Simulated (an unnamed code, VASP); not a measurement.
Cu12H: VASP beside the unnamed code

```xyz
13
Lattice="5.0378 0.0000 0.0000 0.0000 5.0378 0.0000 0.0000 0.0000 20.6623" Properties=species:S:1:pos:R:3 pbc="T T T"
Cu    1.2595    1.2595    4.0000
Cu    1.2595    3.7784    4.0000
Cu    3.7784    1.2595    4.0000
Cu    3.7784    3.7784    4.0000
Cu    0.0000    0.0000    5.7811
Cu    0.0000    2.5189    5.7811
Cu    2.5189    0.0000    5.7811
Cu    2.5189    2.5189    5.7811
Cu    1.2595    1.2595    7.5623
Cu    1.2595    3.7784    7.5623
Cu    3.7784    1.2595    7.5623
Cu    3.7784    3.7784    7.5623
H     1.2595    1.6793   10.6623
```

Alike in both runs: task single point; functional PBE; dispersion D3(BJ); k mesh 5 × 5 × 1; occupations gaussian, width 0.1 eV; no spin polarisation.

```csv
,VASP,unnamed code
version,VASP 6.6.1,unnamed code
potentials or method,"VASP PAW PBE potentials, release 64 (Cu, H)","scalar-relativistic, plane waves, PAW"
plane-wave cutoff (eV),520,420
valence electrons in the cell,133,229
```

The unnamed code gave:

| Quantity | Value |
| --- | --- |
| gap on the k mesh at the Fermi level (eV) | none |
| rms of the force components (eV/Å) | 0.175 |

Task: Which values does VASP return?

Result: gap on the k mesh at the Fermi level (eV): none; rms of the force components (eV/Å): 0.180.

Atom by atom the forces differ by 0.015 eV/Å (rms over components). A gap of «none» marks a metal or a gap that the smearing closes. VASP's potentials hold 133 valence electrons a cell and the unnamed code's 229, so a difference there can come from the potentials and not from the codes.

Time and hardware:

- unnamed code: 39 s of wall time on 4 threads of an Arm Neoverse V1, started by `dft run input.yaml --threads 4 --pin off --max-ram 12288MiB --backend cpu --events-out ev --progress --plain --runs-dir out`.

Each run was timed once on a host shared with other jobs, which can slow it. A time includes anything else that the run computed. The unnamed code was a development build.
